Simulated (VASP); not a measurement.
# ZrOs (Pm-3m) in VASP: single point with LDA

Aim: the single point of ZrOs with LDA.

All numbers are computed with VASP 6.6.1; they aren't measurements. Logs are shortened: lines on timing, memory, paths and dates and some standing lists are left out, and cuts for length are marked.

## Step 1: The cell of the first run

It takes space group Pm-3m (No. 221, cubic). The conventional cell has a = 3.263 Å, b = 3.263 Å, c = 3.263 Å, α = 90.00°, β = 90.00°, γ = 90.00°. Within 3.7 Å of Zr (site symmetry m-3m) lie 8 Os at 2.83 Å and 6 Zr at 3.26 Å. Os (site symmetry m-3m) has 8 Zr at 2.83 Å and 6 Os at 3.26 Å within 3.7 Å.

## Step 2: Single point, LDA

INCAR reads:

```
SYSTEM = ZrOs
ALGO = Normal
EDIFF = 1E-6
ENCUT = 600
GGA = CA
GGA_COMPAT = .FALSE.
ISIF = 2
ISMEAR = -1
LASPH = .TRUE.
LCHARG = .FALSE.
LREAL = .FALSE.
LWAVE = .FALSE.
NBANDS = 17
NELM = 120
PREC = Accurate
SIGMA = 0.1
```

KPOINTS reads:

```
k-points
0
G
  10 10 10
  0 0 0
```

POSCAR reads:

```
ZrOs
1.0
    3.2630000000      0.0000000000      0.0000000000
    0.0000000000      3.2630000000      0.0000000000
    0.0000000000      0.0000000000      3.2630000000
Zr Os
1 1
Direct
    0.5000000000      0.5000000000      0.5000000000
    0.0000000000      0.0000000000      0.0000000000
```

Potentials or basis: VASP PAW LDA potentials, release 64 (Zr_sv, Os).

On the command line:

```console
$ cat potpaw_LDA.64/Zr_sv/POTCAR potpaw_LDA.64/Os/POTCAR > POTCAR
$ mpirun -np 1 vasp_std > vasp.out
```

OUTCAR:

```text
SYSTEM = ZrOs
   EDIFF = 1E-6
   ENCUT = 600
   GGA = CA
   ISIF = 2
   ISMEAR = -1
   LASPH = .TRUE.
   LREAL = .FALSE.
   NELM = 120
   PREC = Accurate

 ion  position               nearest neighbor table
   1  0.500  0.500  0.500-   2 2.83   2 2.83   2 2.83   2 2.83   2 2.83   2 2.83   2 2.83   2 2.83

   2  0.000  0.000  0.000-   1 2.83   1 2.83   1 2.83   1 2.83   1 2.83   1 2.83   1 2.83   1 2.83

  LATTYP: Found a simple cubic cell.
 ALAT       =     3.2630000000

  Lattice vectors:

 A1 = (   3.2630000000,   0.0000000000,   0.0000000000)
 A2 = (   0.0000000000,   3.2630000000,   0.0000000000)
 A3 = (   0.0000000000,   0.0000000000,   3.2630000000)

Analysis of symmetry for initial positions (statically):
=====================================================================
 Subroutine PRICEL returns:
 Original cell was already a primitive cell.

 Routine SETGRP: Setting up the symmetry group for a
 simple cubic supercell.

 Subroutine GETGRP returns: Found 48 space group operations
 (whereof 48 operations were pure point group operations)
 out of a pool of 48 trial point group operations.

The static configuration has the point symmetry O_h .

Analysis of symmetry for dynamics (positions and initial velocities):
=====================================================================
 Subroutine PRICEL returns:
 Original cell was already a primitive cell.

 Routine SETGRP: Setting up the symmetry group for a
 simple cubic supercell.

 Subroutine GETGRP returns: Found 48 space group operations
 (whereof 48 operations were pure point group operations)
 out of a pool of 48 trial point group operations.

The dynamic configuration has the point symmetry O_h .

 Subroutine INISYM returns: Found 48 space group operations
 (whereof 48 operations are pure point group operations),
 and found     1 'primitive' translations

----------------------------------------------------------------------------------------

                                     Primitive cell

  volume of cell :      34.7417

  direct lattice vectors                    reciprocal lattice vectors
     3.263000000  0.000000000  0.000000000     0.306466442  0.000000000  0.000000000
     0.000000000  3.263000000  0.000000000     0.000000000  0.306466442  0.000000000
     0.000000000  0.000000000  3.263000000     0.000000000  0.000000000  0.306466442

  length of vectors
     3.263000000  3.263000000  3.263000000     0.306466442  0.306466442  0.306466442

  position of ions in fractional coordinates (direct lattice)
     0.500000000  0.500000000  0.500000000
     0.000000000  0.000000000  0.000000000

  ion indices of the primitive-cell ions
   primitive index   ion index
                 1           1
                 2           2

----------------------------------------------------------------------------------------

 KPOINTS: k-points

Automatic generation of k-mesh.
 Grid dimensions read from file:
 generate k-points for:   10   10   10

 Generating k-lattice:

  Cartesian coordinates                     Fractional coordinates (reciprocal lattice)
     0.030646644  0.000000000  0.000000000     0.100000000  0.000000000  0.000000000
     0.000000000  0.030646644  0.000000000     0.000000000  0.100000000  0.000000000
     0.000000000  0.000000000  0.030646644     0.000000000  0.000000000  0.100000000

  Length of vectors
     0.030646644  0.030646644  0.030646644

  Shift w.r.t. Gamma in fractional coordinates (k-lattice)
     0.000000000  0.000000000  0.000000000

 Subroutine IBZKPT returns following result:
 ===========================================

 Found     56 irreducible k-points:

 Following reciprocal coordinates:
            Coordinates               Weight
  0.000000  0.000000  0.000000      1.000000
  0.100000  0.000000  0.000000      6.000000
  0.200000  0.000000  0.000000      6.000000
  0.300000  0.000000  0.000000      6.000000
  0.400000  0.000000  0.000000      6.000000
  0.500000  0.000000  0.000000      3.000000
[... 16 lines left out ...]
  0.200000  0.100000  0.100000     24.000000
  0.300000  0.100000  0.100000     24.000000
 [... further k-points ...]
   k-points           NKPTS =     56   k-points in BZ     NKDIM =     56   number of bands    NBANDS=     17
   number of dos      NEDOS =    301   number of ions     NIONS =      2
   total plane-waves  NPLWV =  21952
   dimension x,y,z NGX =    28 NGY =   28 NGZ =   28
   dimension x,y,z NGXF=    56 NGYF=   56 NGZF=   56
   ions per type =               1   1
   NGX,Y,Z   is equivalent  to a cutoff of  14.27, 14.27, 14.27 a.u.
   NGXF,Y,Z  is equivalent  to a cutoff of  28.53, 28.53, 28.53 a.u.
 SYSTEM =  ZrOs
   PREC   = accura    normal or accurate (medium, high low for compatibility)
   ISTART =      0    job   : 0-new  1-cont  2-samecut
   ICHARG =      2    charge: 1-file 2-atom 10-const
   ISPIN  =      1    spin polarized calculation?
   LNONCOLLINEAR =      F non collinear calculations
   LSORBIT =      F    spin-orbit coupling
   LASPH  =      T    aspherical Exc in radial PAW
   ENCUT  =  600.0 eV  44.10 Ry    6.64 a.u.   6.52  6.52  6.52*2*pi/ulx,y,z
   NELM   =    120;   NELMIN=  2; NELMDL= -5     # of ELM steps
   EDIFF  = 0.1E-05   stopping-criterion for ELM
   LREAL  =      F    real-space projection
   EDIFFG = 0.1E-04   stopping-criterion for IOM
   NSW    =      0    number of steps for IOM
   IBRION =     -1    ionic relax: 0-MD 1-quasi-New 2-CG
   NFREE  =      0    steps in history (QN), initial steepest desc. (CG)
   ISIF   =      2    stress and relaxation
   ISYM   =      2    0-nonsym 1-usesym 2-fastsym
   POTIM  = 0.5000    time-step for ionic-motion
   TEBEG  =    0.0;   TEEND  =   0.0 temperature during run
   PSTRESS=    0.0 pullay stress
   NELECT =      20.0000    total number of electrons
   NUPDOWN=      -1.0000    fix difference up-down
   EMIN   =  10.00;   EMAX   =-10.00  energy-range for DOS
   EFERMI =   0.00;   METHOD = LEGACY
   ISMEAR =    -1;   SIGMA  =   0.10  broadening in eV -4-tet -1-fermi 0-gaus
   EFERMI_NEDOS =   21; number of points for ismear=-14 and -15
   IALGO  =     38    algorithm
   IMIX   =      4    mixing-type and parameters
     AMIX     =   0.40;   BMIX     =  1.00
     AMIX_MAG =   1.60;   BMIX_MAG =  1.00
  volume/ion in A,a.u.               =      17.37       117.22
  Fermi-wavevector in a.u.,A,eV,Ry     =   1.361866  2.573554 25.234445  1.854679
  Thomas-Fermi vector in A             =   2.488405
   LORBIT       =      0    0 simple, 1 ext, 2 COOP (PROOUT), +10 PAW based schemes
   GGA     = CA    functional components
   LHFCALC =     F    Hartree Fock is set to
   AEXX    =    0.0000 exact exchange contribution
   IVDW    =     0    specifies the selected vdW correction
   LEPSILON=     F    determine dielectric tensor
   LRPA    =     F    only Hartree local field effects (RPA)
 non-spin polarized calculation
  energy-cutoff  :      600.00
  volume of cell :       34.74
 maximum number of plane-waves:      1189
 NGX is ok and might be reduce to    28

 number of electron      20.0000000 magnetization

 Free energy of the ion-electron system (eV)
  ---------------------------------------------------
  ext. energy  EPLUGINS =         0.00000000
  ---------------------------------------------------
  free energy    TOTEN  =       -23.06444802 eV

  energy without entropy =      -23.05278635  energy(sigma->0) =      -23.05861718

 E-fermi :   9.6861     XC(G=0): -12.8296

 val. band max:        9.6424053469   @ k =   0.5000   0.5000   0.2000
 cond. band min:       9.8117851585   @ k =   0.4000   0.1000   0.1000
 fundamental gap:      0.1693798116
 Fermi energy:         9.6860841921

 k-point     1 :       0.0000    0.0000    0.0000
  band No.  band energies     occupation
      1     -38.7944      2.00000
      2     -16.8020      2.00000
      3     -16.8020      2.00000
      4     -16.8020      2.00000
      5       1.7615      2.00000
      6       4.4917      2.00000
[... 9 lines left out ...]
     16      17.8081      0.00000
     17      17.8081      0.00000

 k-point     2 :       0.1000    0.0000    0.0000
  band No.  band energies     occupation
      1     -38.7899      2.00000
      2     -16.8547      2.00000
      3     -16.8001      2.00000
      4     -16.8001      2.00000
      5       1.9808      2.00000
      6       4.5931      2.00000
[... 9 lines left out ...]
     16      17.1414      0.00000
     17      18.8534      0.00000

 k-point     3 :       0.2000    0.0000    0.0000
  band No.  band energies     occupation
      1     -38.7781      2.00000
      2     -16.9903      2.00000
      3     -16.7951      2.00000
      4     -16.7951      2.00000
      5       2.6047      2.00000
      6       4.8897      2.00000
[... 9 lines left out ...]
     16      15.8148      0.00000
     17      20.8226      0.00000

 k-point     4 :       0.3000    0.0000    0.0000
  band No.  band energies     occupation
      1     -38.7635      2.00000
      2     -17.1535      2.00000
      3     -16.7889      2.00000
      4     -16.7889      2.00000
      5       3.5277      2.00000
      6       5.3502      2.00000
[... 9 lines left out ...]
     16      14.9520      0.00000
     17      23.0569      0.00000
[... 343 lines left out ...]
      1     -38.7812      2.00000
      2     -16.8634      2.00000
      3     -16.8414      2.00000
      4     -16.8414      2.00000
      5       2.3927      2.00000
      6       4.8979      2.00000
[... 9 lines left out ...]
     16      18.7376      0.00000
     17      18.7377      0.00000

 k-point    23 :       0.2000    0.1000    0.1000
  band No.  band energies     occupation
      1     -38.7700      2.00000
      2     -16.9818      2.00000
      3     -16.8429      2.00000
      4     -16.8364      2.00000
      5       2.9616      2.00000
      6       5.1575      2.00000
[... 9 lines left out ...]
     16      17.3744      0.00000
     17      19.9247      0.00000

 k-point    24 :       0.3000    0.1000    0.1000
  band No.  band energies     occupation
      1     -38.7560      2.00000
      2     -17.1385      2.00000
      3     -16.8302      2.00000
      4     -16.8302      2.00000
      5       3.7785      2.00000
      6       5.5507      2.00000
[... 9 lines left out ...]
     16      16.0797      0.00000
     17      21.3625      0.00000

 [... further k-points ...]

------------------------ aborting loop because EDIFF is reached ----------------------------------------

  FORCE on cell =-STRESS in cart. coord.  units (eV):
  Direction    XX          YY          ZZ          XY          YZ          ZX
  --------------------------------------------------------------------------------------
  -------------------------------------------------------------------------------------
  Total       -1.5882090     -1.5882090     -1.5882090     -0.0000000     -0.0000000      0.0000000
  in kB      -73.2431518    -73.2431518    -73.2431518     -0.0000000     -0.0000000      0.0000000
  external PRESSURE =     -73.2431518 kB  Pullay stress =       0.0000000 kB

 VOLUME and BASIS-vectors are now :
 -----------------------------------------------------------------------------
  energy-cutoff  :      600.00
  volume of cell :       34.74
      direct lattice vectors                 reciprocal lattice vectors
     3.263000000  0.000000000  0.000000000     0.306466442  0.000000000  0.000000000
     0.000000000  3.263000000  0.000000000     0.000000000  0.306466442  0.000000000
     0.000000000  0.000000000  3.263000000     0.000000000  0.000000000  0.306466442

 POSITION                                       TOTAL-FORCE (eV/Angst)
 -----------------------------------------------------------------------------------
      1.63150      1.63150      1.63150         0.000000      0.000000      0.000000
      0.00000      0.00000      0.00000         0.000000      0.000000      0.000000
 -----------------------------------------------------------------------------------
    total drift:                                0.000000      0.000000      0.000000

  FREE ENERGIE OF THE ION-ELECTRON SYSTEM (eV)
  ---------------------------------------------------
  free  energy   TOTEN  =       -23.0644480207 eV

  energy  without entropy=      -23.0527863477  energy(sigma->0) =      -23.05861718
```

Wall time 25 s (1 thread of Intel Xeon 8481C, shared host); peak memory 0.17 GiB.

Results:

```
Free energy            : -23.0644 eV
Pressure               : -7.3 GPa
Band gap on the k mesh : zero (bands 10 and 11 overlap by 1.29 eV)
```

Caveat: the cell stands under tension; spin-orbit coupling is left out, which moves the levels of the heavy elements.

The gap in the log of VASP goes by the Fermi energy; the results here count the filled bands.